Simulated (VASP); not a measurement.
# SiB17N18 (a cell with a defect) in VASP: single point with PBE

Aim: the single point of SiB17N18 (a cell with a defect) with PBE.

Program: VASP 6.6.1. These are calculated values, not measurements. Logs are shortened: lines on timing, memory, paths and dates and some standing lists are left out, and cuts for length are marked.

### Step 1. The cell of the first run

The cell holds a defect, 36 atoms: a = 7.620 Å, b = 7.620 Å, c = 6.598 Å, α = 90.00°, β = 90.00°, γ = 120.00°.

### Step 2. Single point, PBE

Input file INCAR:

```
SYSTEM = SiB17N18
ALGO = Normal ; EDIFF = 1E-6
ENCUT = 520 ; GGA = PE
ISIF = 2 ; ISMEAR = -1
LASPH = .TRUE. ; LCHARG = .TRUE.
LELF = .TRUE. ; LREAL = Auto
LVHAR = .TRUE. ; LWAVE = .FALSE.
NBANDS = 96 ; NELECT = 144.0
NELM = 80 ; PREC = Accurate
SIGMA = 0.01
```

Input file KPOINTS:

```
k-points
0
G
  4 4 4
  0 0 0
```

Input file POSCAR:

```
SiB17N18
1.0
    7.6200000000      0.0000000000      0.0000000000
   -3.8100000000      6.5991135768      0.0000000000
    0.0000000000      0.0000000000      6.5980000000
Si B N
1 17 18
Direct
    0.1111111111      0.2222222222      0.2500000000
    0.1100238351      0.5624619971      0.2500000000
    0.1100238351      0.8808951714      0.2500000000
    0.4524381619      0.2233094982      0.2500000000
    0.4524381619      0.5624619971      0.2500000000
    0.4444444444      0.8888888889      0.2500000000
    0.7708713363      0.2233094982      0.2500000000
    0.7777777778      0.5555555556      0.2500000000
    0.7708713363      0.8808951714      0.2500000000
    0.2229312676      0.1104020657      0.7500000000
    0.2229312676      0.4458625353      0.7500000000
    0.2224638396      0.7778985865      0.7500000000
    0.5554347469      0.1108694938      0.7500000000
    0.5558187699      0.4445760516      0.7500000000
    0.5554347469      0.7778985865      0.7500000000
    0.8874707981      0.1104020657      0.7500000000
    0.8887572817      0.4445760516      0.7500000000
    0.8887572817      0.7775145635      0.7500000000
    0.1111111111      0.2222222222      0.7500000000
    0.1111484219      0.5556188055      0.7500000000
    0.1111484219      0.8888629497      0.7500000000
    0.4444703836      0.2221849114      0.7500000000
    0.4444703836      0.5556188055      0.7500000000
    0.4444444444      0.8888888889      0.7500000000
    0.7777145278      0.2221849114      0.7500000000
    0.7777777778      0.5555555556      0.7500000000
    0.7777145278      0.8888629497      0.7500000000
    0.2336179260      0.0997154073      0.2500000000
    0.2336179260      0.4672358520      0.2500000000
    0.2229101535      0.7781217434      0.2500000000
    0.5552115899      0.1104231798      0.2500000000
    0.5560684065      0.4447008699      0.2500000000
    0.5552115899      0.7781217434      0.2500000000
    0.8660974813      0.0997154073      0.2500000000
    0.8886324634      0.4447008699      0.2500000000
    0.8886324634      0.7772649269      0.2500000000
```

Potentials or basis: VASP PAW PBE potentials, release 64 (Si, B, N).

Command:

```console
$ cat potpaw_PBE.64/Si/POTCAR potpaw_PBE.64/B/POTCAR potpaw_PBE.64/N/POTCAR > POTCAR
$ mpirun -np 1 vasp_std > vasp.out
```

OUTCAR:

```text
SYSTEM = SiB17N18
   EDIFF = 1E-6
   ENCUT = 520
   GGA = PE
   ISIF = 2
   ISMEAR = -1
   LASPH = .TRUE.
   LREAL = Auto
   NELECT = 144.0
   NELM = 80
   PREC = Accurate

 ion  position               nearest neighbor table
   1  0.111  0.222  0.250-  29 1.62  28 1.62  34 1.62   9 2.60   3 2.60   4 2.60   7 2.60   5 2.60
                             2 2.60
   2  0.110  0.562  0.250-  30 1.42  29 1.45  35 1.46   1 2.60
   3  0.110  0.881  0.250-  30 1.42  28 1.45  36 1.46   1 2.60
   4  0.452  0.223  0.250-  31 1.42  28 1.45  32 1.46   1 2.60
   5  0.452  0.562  0.250-  33 1.42  29 1.45  32 1.46   1 2.60
   6  0.444  0.889  0.250-  31 1.46  30 1.46  33 1.46
   7  0.771  0.223  0.250-  31 1.42  34 1.45  35 1.46   1 2.60
   8  0.778  0.556  0.250-  36 1.46  32 1.46  35 1.46
   9  0.771  0.881  0.250-  33 1.42  34 1.45  36 1.46   1 2.60
  10  0.223  0.110  0.750-  21 1.46  22 1.46  19 1.48
  11  0.223  0.446  0.750-  20 1.46  23 1.46  19 1.48
  12  0.222  0.778  0.750-  24 1.46  21 1.47  20 1.47
  13  0.555  0.111  0.750-  24 1.46  22 1.47  25 1.47
  14  0.556  0.445  0.750-  26 1.46  22 1.47  23 1.47
  15  0.555  0.778  0.750-  24 1.46  27 1.47  23 1.47
[... 19 lines left out ...]
  35  0.889  0.445  0.250-   7 1.46   2 1.46   8 1.46
  36  0.889  0.777  0.250-   9 1.46   3 1.46   8 1.46

  LATTYP: Found a hexagonal cell.
 ALAT       =     7.6200000000
 C/A-ratio  =     0.8658792651

  Lattice vectors:

 A1 = (   7.6200000000,   0.0000000000,   0.0000000000)
 A2 = (  -3.8100000000,   6.5991135768,   0.0000000000)
 A3 = (   0.0000000000,   0.0000000000,   6.5980000000)

Analysis of symmetry for initial positions (statically):
=====================================================================
 Subroutine PRICEL returns:
 Original cell was already a primitive cell.

 Routine SETGRP: Setting up the symmetry group for a
 hexagonal supercell.

 Subroutine GETGRP returns: Found 12 space group operations
 (whereof  2 operations were pure point group operations)
 out of a pool of 24 trial point group operations.

The static configuration has the point symmetry C_1h.
 The point group associated with its full space group is D_3h.

Analysis of symmetry for dynamics (positions and initial velocities):
=====================================================================
 Subroutine PRICEL returns:
 Original cell was already a primitive cell.

 Routine SETGRP: Setting up the symmetry group for a
 hexagonal supercell.

 Subroutine GETGRP returns: Found 12 space group operations
 (whereof  2 operations were pure point group operations)
 out of a pool of 24 trial point group operations.

The dynamic configuration has the point symmetry C_1h.
 The point group associated with its full space group is D_3h.
[... 162 lines left out ...]
   POTIM  = 0.5000    time-step for ionic-motion
   TEBEG  =    0.0;   TEEND  =   0.0 temperature during run
   PSTRESS=    0.0 pullay stress
   NELECT =     144.0000    total number of electrons
   NUPDOWN=      -1.0000    fix difference up-down
   EMIN   =  10.00;   EMAX   =-10.00  energy-range for DOS
   EFERMI =   0.00;   METHOD = LEGACY
   ISMEAR =    -1;   SIGMA  =   0.01  broadening in eV -4-tet -1-fermi 0-gaus
   EFERMI_NEDOS =   21; number of points for ismear=-14 and -15
   IALGO  =     38    algorithm
   IMIX   =      4    mixing-type and parameters
     AMIX     =   0.40;   BMIX     =  1.00
     AMIX_MAG =   1.60;   BMIX_MAG =  1.00
  volume/ion in A,a.u.               =       9.22        62.19
  Fermi-wavevector in a.u.,A,eV,Ry     =   1.239495  2.342305 20.903274  1.536347
  Thomas-Fermi vector in A             =   2.373976
   LORBIT       =      0    0 simple, 1 ext, 2 COOP (PROOUT), +10 PAW based schemes
   GGA     = PE    functional components
   LHFCALC =     F    Hartree Fock is set to
   AEXX    =    0.0000 exact exchange contribution
   IVDW    =     0    specifies the selected vdW correction
   LEPSILON=     F    determine dielectric tensor
   LRPA    =     F    only Hartree local field effects (RPA)
 non-spin polarized calculation
  energy-cutoff  :      520.00
  volume of cell :      331.78
 maximum number of plane-waves:      8972
 NGX is ok and might be reduce to    60

 number of electron     143.9999987 magnetization

 Free energy of the ion-electron system (eV)
  ---------------------------------------------------
  ext. energy  EPLUGINS =         0.00000000
  ---------------------------------------------------
  free energy    TOTEN  =      -316.52328390 eV

  energy without entropy =     -316.52328390  energy(sigma->0) =     -316.52328390

 E-fermi :   3.0651     XC(G=0): -10.0498

 val. band max:        2.8324270609   @ k =   0.0000   0.0000   0.5000
 cond. band min:       6.5514056860   @ k =   0.5000   0.0000   0.2500
 fundamental gap:      3.7189786251
 Fermi energy:         3.0651355242

 k-point     1 :       0.0000    0.0000    0.0000
  band No.  band energies     occupation
      1     -15.6578      2.00000
      2     -14.5219      2.00000
      3     -14.0040      2.00000
      4     -14.0040      2.00000
      5     -13.7149      2.00000
      6     -13.4621      2.00000
[... 1033 lines left out ...]
     83       8.9033      0.00000
     84       9.3350      0.00000
 [bands above 84 left out]

------------------------ aborting loop because EDIFF is reached ----------------------------------------

  FORCE on cell =-STRESS in cart. coord.  units (eV):
  Direction    XX          YY          ZZ          XY          YZ          ZX
  --------------------------------------------------------------------------------------
  -------------------------------------------------------------------------------------
  Total       -7.5552134     -7.5552134     -3.6390328     -0.0000000     -0.0000000      0.0000000
  in kB      -36.4841666    -36.4841666    -17.5729092     -0.0000000     -0.0000000      0.0000000
  external PRESSURE =     -30.1804142 kB  Pullay stress =       0.0000000 kB

 VOLUME and BASIS-vectors are now :
 -----------------------------------------------------------------------------
  energy-cutoff  :      520.00
  volume of cell :      331.78
      direct lattice vectors                 reciprocal lattice vectors
     7.620000000  0.000000000  0.000000000     0.131233596  0.075767752  0.000000000
    -3.810000000  6.599113577  0.000000000     0.000000000  0.151535504  0.000000000
     0.000000000  0.000000000  6.598000000     0.000000000  0.000000000  0.151561079

 POSITION                                       TOTAL-FORCE (eV/Angst)
 -----------------------------------------------------------------------------------
      0.00000      1.46647      1.64950         0.000000     -0.000000      0.000000
     -1.30460      3.71175      1.64950         0.000068     -0.002004     -0.000000
     -2.51783      5.81313      1.64950        -0.001701      0.001060      0.000000
      2.59677      1.47364      1.64950        -0.001769      0.000943      0.000000
      1.30460      3.71175      1.64950        -0.000068     -0.002004      0.000000
     -0.00000      5.86588      1.64950         0.000000     -0.000000      0.000000
[... 28 lines left out ...]
      5.07707      2.93463      1.64950         0.002057     -0.001187     -0.000000
      3.81000      5.12926      1.64950         0.000000      0.002375      0.000000
 -----------------------------------------------------------------------------------
    total drift:                                0.000006     -0.000004      0.000000

  FREE ENERGIE OF THE ION-ELECTRON SYSTEM (eV)
  ---------------------------------------------------
  free  energy   TOTEN  =      -316.5232839045 eV

  energy  without entropy=     -316.5232839045  energy(sigma->0) =     -316.52328390
```

stdout:

```text
POSCAR found type information on POSCAR SiB N
 POSCAR found :  3 types and      36 ions
 scaLAPACK will be used
 LDA part: xc-table for (Slater+PW92), standard interpolation
 POSCAR, INCAR and KPOINTS ok, starting setup
 FFT: planning ... GRIDC
 FFT: planning ... GRID_SOFT
 FFT: planning ... GRID
 WAVECAR not read
 entering main loop
 the old and the new charge density differ
 old charge density:   145.00000 new  144.00000
    0.345E+01
```

Wall time 30 min (1 thread of AMD EPYC 7R43 (Zen 3), shared host); peak memory 0.52 GiB.

Results:

| Property | Result |
| --- | --- |
| Free energy | -316.5233 eV |
| Largest force | 0.009 eV/Å |

Forces on the atoms (eV/Å):
```
Si   0.000  0.000  0.000
B    0.000 -0.002  0.000
B   -0.002  0.001  0.000
B   -0.002  0.001  0.000
B    0.000 -0.002  0.000
B    0.000  0.000  0.000
B    0.002  0.001  0.000
B    0.000  0.000  0.000
B    0.002  0.001  0.000
B   -0.001  0.000  0.000
B    0.000 -0.001  0.000
B   -0.001 -0.001  0.000
B    0.000  0.001  0.000
B   -0.001  0.000  0.000
B    0.001 -0.001  0.000
B    0.001  0.000  0.000
B    0.001  0.000  0.000
B    0.000  0.001  0.000
N    0.000  0.000  0.000
N    0.000  0.000  0.000
N    0.000  0.000  0.000
N    0.000  0.000  0.000
N    0.000  0.000  0.000
N    0.000  0.000  0.000
N    0.000  0.000  0.000
N    0.000  0.000  0.000
N    0.000  0.000  0.000
N   -0.007  0.004  0.000
N    0.000 -0.009  0.000
N   -0.001  0.000  0.000
N    0.000  0.001  0.000
N   -0.002 -0.001  0.000
N    0.001  0.000  0.000
N    0.007  0.004  0.000
N    0.002 -0.001  0.000
N    0.000  0.002  0.000
```

Caveat: the cell carries a net charge on a neutralising background, which shifts energy and pressure; the cell is charged against a uniform background, so pressure and absolute levels hang on convention.
